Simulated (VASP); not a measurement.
# Si3Ge5 (P1) in VASP: single point with PBEsol

Aim: the single point of Si3Ge5 with PBEsol.

Program: VASP 6.6.1. These are calculated values, not measurements. Logs are shortened: lines on timing, memory, paths and dates and some standing lists are left out, and cuts for length are marked.

## Step 1: The cell of the first run

The typed cell holds 16 atoms: a = 6.476 Å, b = 7.845 Å, c = 7.845 Å, α = 120.00°, β = 90.00°, γ = 90.00°.

## Step 2: Single point, PBEsol

File INCAR:

```
PREC = Accurate
ENCUT = 520
EDIFF = 1E-6
ISMEAR = 0
SIGMA = 0.1
LREAL = Auto
LASPH = T
NELM = 60
ALGO = Normal
ISIF = 2
LWAVE = F
LCHARG = F
GGA = PS
NBANDS = 96
```

File KPOINTS:

```
regular mesh
0
Gamma
  4 3 3
```

File POSCAR:

```
Si3Ge5
1.0
    0.0000000000      0.0000000000     -6.4757106400
   -3.9226741300     -6.7942709000      0.0000000000
   -3.9226741300      6.7942709000      0.0000000000
Ge Si
10 6
Direct
    0.9370987500      0.1666666600      0.8333333300
    0.9370987500      0.1666666600      0.3333333300
    0.9370987500      0.6666666600      0.8333333300
    0.4370987500      0.3333333400      0.1666666700
    0.4370987500      0.3333333400      0.6666666700
    0.4370987500      0.8333333400      0.1666666700
    0.5629012500      0.1666666600      0.8333333300
    0.5629012500      0.1666666600      0.3333333300
    0.5629012500      0.6666666600      0.3333333300
    0.0629012500      0.8333333400      0.1666666700
    0.9370987500      0.6666666600      0.3333333300
    0.4370987500      0.8333333400      0.6666666700
    0.5629012500      0.6666666600      0.8333333300
    0.0629012500      0.3333333400      0.1666666700
    0.0629012500      0.3333333400      0.6666666700
    0.0629012500      0.8333333400      0.6666666700
```

Potentials or basis: VASP PAW PBE potentials, release 64 (Ge_d, Si).

Started as:

```sh
$ cat potpaw_PBE.64/Ge_d/POTCAR potpaw_PBE.64/Si/POTCAR > POTCAR
$ mpirun -np 1 vasp_std > vasp.out
```

OUTCAR:

```text
PREC = Accurate
   ENCUT = 520
   EDIFF = 1E-6
   ISMEAR = 0
   LREAL = Auto
   LASPH = T
   NELM = 60
   ISIF = 2
   GGA = PS

 ion  position               nearest neighbor table
   1  0.937  0.167  0.833-  16 2.41  14 2.41  15 2.41   7 2.42
   2  0.937  0.167  0.333-  10 2.41  15 2.41  14 2.41   8 2.42
   3  0.937  0.667  0.833-  15 2.41  10 2.41  16 2.41  13 2.42
   4  0.437  0.333  0.167-   9 2.41   7 2.41   8 2.41  14 2.42
   5  0.437  0.333  0.667-  13 2.41   8 2.41   7 2.41  15 2.42
   6  0.437  0.833  0.167-   8 2.41  13 2.41   9 2.41  10 2.42
[... 8 lines left out ...]
  15  0.063  0.333  0.667-   3 2.41   2 2.41   1 2.41   5 2.42
  16  0.063  0.833  0.667-   1 2.41  11 2.41   3 2.41  12 2.42

  LATTYP: Found a hexagonal cell.
 ALAT       =     7.8453482646
 C/A-ratio  =     0.8254204175

  Lattice vectors:

 A1 = (  -3.9226741300,  -6.7942709000,   0.0000000000)
 A2 = (  -3.9226741300,   6.7942709000,   0.0000000000)
 A3 = (   0.0000000000,   0.0000000000,  -6.4757106400)

Analysis of symmetry for initial positions (statically):
=====================================================================
 Subroutine PRICEL returns:
 Original cell was already a primitive cell.

 Routine SETGRP: Setting up the symmetry group for a
 hexagonal supercell.

 Subroutine GETGRP returns: Found  1 space group operations
 (whereof  1 operations were pure point group operations)
 out of a pool of 24 trial point group operations.

The static configuration has the point symmetry C_1 .

Analysis of symmetry for dynamics (positions and initial velocities):
=====================================================================
 Subroutine PRICEL returns:
 Original cell was already a primitive cell.

 Routine SETGRP: Setting up the symmetry group for a
 hexagonal supercell.

 Subroutine GETGRP returns: Found  1 space group operations
 (whereof  1 operations were pure point group operations)
 out of a pool of 24 trial point group operations.

The dynamic configuration has the point symmetry C_1 .

 Subroutine INISYM returns: Found  1 space group operations
 (whereof  1 operations are pure point group operations),
 and found     1 'primitive' translations

----------------------------------------------------------------------------------------

                                     Primitive cell
[... 116 lines left out ...]
   NSW    =      0    number of steps for IOM
   IBRION =     -1    ionic relax: 0-MD 1-quasi-New 2-CG
   NFREE  =      0    steps in history (QN), initial steepest desc. (CG)
   ISIF   =      2    stress and relaxation
   ISYM   =      2    0-nonsym 1-usesym 2-fastsym
   POTIM  = 0.5000    time-step for ionic-motion
   TEBEG  =    0.0;   TEEND  =   0.0 temperature during run
   PSTRESS=    0.0 pullay stress
   NELECT =     164.0000    total number of electrons
   NUPDOWN=      -1.0000    fix difference up-down
   EMIN   =  10.00;   EMAX   =-10.00  energy-range for DOS
   EFERMI =   0.00;   METHOD = LEGACY
   ISMEAR =     0;   SIGMA  =   0.10  broadening in eV -4-tet -1-fermi 0-gaus
   EFERMI_NEDOS =   21; number of points for ismear=-14 and -15
   IALGO  =     38    algorithm
   IMIX   =      4    mixing-type and parameters
     AMIX     =   0.40;   BMIX     =  1.00
     AMIX_MAG =   1.60;   BMIX_MAG =  1.00
  volume/ion in A,a.u.               =      21.57       145.59
  Fermi-wavevector in a.u.,A,eV,Ry     =   1.277444  2.414020 22.202853  1.631864
  Thomas-Fermi vector in A             =   2.410043
   LORBIT       =      0    0 simple, 1 ext, 2 COOP (PROOUT), +10 PAW based schemes
   GGA     = PS    functional components
   LHFCALC =     F    Hartree Fock is set to
   AEXX    =    0.0000 exact exchange contribution
   IVDW    =     0    specifies the selected vdW correction
   LEPSILON=     F    determine dielectric tensor
   LRPA    =     F    only Hartree local field effects (RPA)
 non-spin polarized calculation
 Gauss-broadening in eV      SIGMA  =   0.10
  energy-cutoff  :      520.00
  volume of cell :      345.18
 maximum number of plane-waves:      9360
   NGX = 25   NGY = 29   NGZ = 29

 number of electron     163.9999870 magnetization

 Free energy of the ion-electron system (eV)
  ---------------------------------------------------
  ext. energy  EPLUGINS =         0.00000000
  ---------------------------------------------------
  free energy    TOTEN  =       -83.23583331 eV

  energy without entropy =      -83.23354790  energy(sigma->0) =      -83.23469060

 E-fermi :   5.5276     XC(G=0):  -9.9435

 val. band max:        5.4296731184   @ k =   0.0000   0.0000   0.0000
 cond. band min:       5.6057302931   @ k =   0.0000   0.0000   0.0000
 fundamental gap:      0.1760571748
 Fermi energy:         5.5276479098

 k-point     1 :       0.0000    0.0000    0.0000
  band No.  band energies     occupation
      1     -19.4486      2.00000
      2     -19.4356      2.00000
      3     -19.4270      2.00000
      4     -19.4186      2.00000
      5     -19.4107      2.00000
      6     -19.3892      2.00000
[... 1832 lines left out ...]
     93       8.5934      0.00000
     94       8.6528      0.00000
 [bands above 94 left out]

------------------------ aborting loop because EDIFF is reached ----------------------------------------

  FORCE on cell =-STRESS in cart. coord.  units (eV):
  Direction    XX          YY          ZZ          XY          YZ          ZX
  --------------------------------------------------------------------------------------
  -------------------------------------------------------------------------------------
  Total        0.6252263      0.6212746     -0.0000981      0.0000235     -0.0771341     -0.0003130
  in kB        2.9020528      2.8837107     -0.0004553      0.0001091     -0.3580258     -0.0014526
  external PRESSURE =       1.9284360 kB  Pullay stress =       0.0000000 kB

 VOLUME and BASIS-vectors are now :
 -----------------------------------------------------------------------------
  energy-cutoff  :      520.00
  volume of cell :      345.18
      direct lattice vectors                 reciprocal lattice vectors
     0.000000000  0.000000000 -6.475710640     0.000000000  0.000000000 -0.154423206
    -3.922674130 -6.794270900  0.000000000    -0.127464067 -0.073591414  0.000000000
    -3.922674130  6.794270900  0.000000000    -0.127464067  0.073591414  0.000000000

 POSITION                                       TOTAL-FORCE (eV/Angst)
 -----------------------------------------------------------------------------------
     -3.92267      4.52951     -6.06838        -0.001858     -0.023183     -0.416413
     -1.96134      1.13238     -6.06838        -0.378371     -0.195385     -0.275999
     -5.88401      1.13238     -6.06838         0.378427     -0.194061      0.148367
     -1.96134     -1.13238     -2.83053         0.004182      0.013512      0.432023
     -3.92267      2.26476     -2.83053        -0.348972     -0.213531      0.292769
     -3.92267     -4.52951     -2.83053         0.348154     -0.217670     -0.131836
[... 8 lines left out ...]
     -3.92267      2.26476     -0.40733        -0.000421     -0.009726      0.011435
     -5.88401     -1.13238     -0.40733         0.331595     -0.179220     -0.237203
 -----------------------------------------------------------------------------------
    total drift:                               -0.000096     -0.000043     -0.000759

  FREE ENERGIE OF THE ION-ELECTRON SYSTEM (eV)
  ---------------------------------------------------
  free  energy   TOTEN  =       -83.2358333097 eV

  energy  without entropy=      -83.2335478999  energy(sigma->0) =      -83.23469060
```

OSZICAR:

```text
N       E                     dE             d eps       ncg     rms          rms(c)
DAV:   1     0.237813530504E+04    0.23781E+04   -0.69577E+04  4624   0.403E+03
DAV:   2     0.439393200293E+03   -0.19387E+04   -0.18692E+04  3648   0.124E+03
DAV:   3    -0.264489315456E+02   -0.46584E+03   -0.44680E+03  3816   0.284E+02
DAV:   4    -0.821719762723E+02   -0.55723E+02   -0.54446E+02  4264   0.103E+02
DAV:   5    -0.846134154222E+02   -0.24414E+01   -0.24195E+01  4176   0.239E+01    0.113E+01
DAV:   6    -0.836882926822E+02    0.92512E+00   -0.11869E+00  4472   0.481E+00    0.635E+00
DAV:   7    -0.832215515592E+02    0.46674E+00   -0.72364E-01  4136   0.505E+00    0.539E-01
DAV:   8    -0.832323739972E+02   -0.10822E-01   -0.97583E-02  4432   0.577E+00    0.352E-01
DAV:   9    -0.832348537513E+02   -0.24798E-02   -0.14004E-02  6256   0.152E+00    0.200E-01
DAV:  10    -0.832355826264E+02   -0.72888E-03   -0.23256E-03  3992   0.456E-01    0.700E-02
DAV:  11    -0.832358018248E+02   -0.21920E-03   -0.78388E-04  4112   0.368E-01    0.259E-02
DAV:  12    -0.832358157333E+02   -0.13909E-04   -0.12296E-04  4600   0.344E-01    0.117E-02
DAV:  13    -0.832358246761E+02   -0.89427E-05   -0.57234E-05  6112   0.130E-01    0.528E-03
DAV:  14    -0.832358332301E+02   -0.85541E-05   -0.84007E-05  4032   0.785E-02    0.400E-03
DAV:  15    -0.832358333097E+02   -0.79574E-07   -0.54123E-06  3320   0.697E-02
   1 F= -.83235833E+02 E0= -.83234691E+02  d E =-.228541E-02
```

It took 29 min on 1 thread of Intel Xeon 8481C, shared host; peak memory 0.64 GiB.

Results:

```yaml
Free_energy: -83.2358 eV
Pressure: 0.2 GPa
Largest_force: 0.507 eV/Å
Band_gap_on_the_k_mesh: 0.18 eV
```

Forces in eV/Å, atoms in the order of the input:
```
Ge  -0.002 -0.023 -0.416
Ge  -0.378 -0.195 -0.276
Ge   0.378 -0.194  0.148
Ge   0.004  0.014  0.432
Ge  -0.349 -0.214  0.293
Ge   0.348 -0.218 -0.132
Ge   0.344  0.217  0.130
Ge   0.005 -0.015 -0.010
Ge  -0.345  0.215 -0.286
Ge   0.001  0.417  0.112
Si   0.003  0.366 -0.279
Si  -0.004  0.370  0.218
Si  -0.005 -0.368  0.154
Si  -0.332 -0.182  0.138
Si   0.000 -0.010  0.011
Si   0.332 -0.179 -0.237
```

Stress tensor (GPa, compression positive):
```
 0.29  0.00  0.00
 0.00  0.29 -0.04
 0.00 -0.04  0.00
```

Levels at points of the mesh, in eV from the valence-band top:
| k point | band 78 | band 79 | band 80 | band 81 | band 82 | band 83 | band 84 | band 85 | band 86 | band 87 |
| --- | --- | --- | --- | --- | --- | --- | --- | --- | --- | --- |
| (0.00, 0.00, 0.00) | -1.53 | -1.52 | -0.31 | 0.00 | 0.00 | 0.18 | 0.24 | 0.36 | 0.39 | 1.12 |
| (0.50, 0.00, 0.00) | -2.51 | -1.01 | -1.01 | -0.94 | -0.94 | 0.35 | 0.39 | 0.50 | 0.52 | 0.67 |

Caveat: the PAW data sets were made with another functional, which shifts forces and pressure a little.
